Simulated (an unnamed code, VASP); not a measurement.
## VInC4N4: VASP beside the unnamed code

```xyz
10
Lattice="6.0638 0.0000 0.0000 0.0000 6.0638 0.0000 0.0000 0.0000 6.0638" Properties=species:S:1:pos:R:3 pbc="T T T"
V     0.0000    0.0000    0.0000
In    3.0319    3.0319    3.0319
C     1.1476    1.1476    1.1476
C     1.1476    4.9161    4.9161
C     4.9161    1.1476    4.9161
C     4.9161    4.9161    1.1476
N     1.8327    1.8327    1.8327
N     1.8327    4.2310    4.2310
N     4.2310    1.8327    4.2310
N     4.2310    4.2310    1.8327
```

Alike in both runs: functional PBE; k mesh 4 × 4 × 4; occupations gaussian, width 0.1 eV; collinear spin.

The unnamed code relaxed the structure, and its values are those at the end. VASP's run is a single point on that final structure, the one shown.

|  | VASP | unnamed code |
| --- | --- | --- |
| version | VASP 6.6.1 | unnamed code |
| potentials or method | VASP PAW PBE potentials, release 64 (V_sv, In_d, C, N) | scalar-relativistic, plane waves, PAW |
| plane-wave cutoff (eV) | 520 | 420 |
| valence electrons in the cell | 62 | 62 |

VASP gave:

```
gap on the k mesh at the Fermi level (eV) : 0.27
least direct gap on the mesh (eV)         : 0.38
pressure (GPa)                            : 0.4
rms of the force components (eV/Å)        : 0.142
net moment per atom (μB)                  : 0.00
```

Question: What did the unnamed code give for the same quantities?

Answer: gap on the k mesh at the Fermi level (eV): 0.27; least direct gap on the mesh (eV): 0.38; pressure (GPa): 0.1; rms of the force components (eV/Å): 0.005; net moment per atom (μB): 0.00.

One of these differences is far larger than is usual between the two programs; its cause wasn't traced. The unnamed code's warnings: seeded moment not kept.

Noted on VASP's run: the standard files for N, O and F lose accuracy on very short bonds.

Cost of the runs:

- unnamed code: 108 s of wall time on 1 thread of an Arm Neoverse V2, started by `dft run input.yaml --threads 1 --pin off --max-ram 2560MiB --backend cpu --events-out ev --progress --plain --runs-dir out`.

Each time is that of a single run on a shared host, so it is rough. The unnamed code's time covers its whole relaxation, of 5 steps. The unnamed code was a development build.
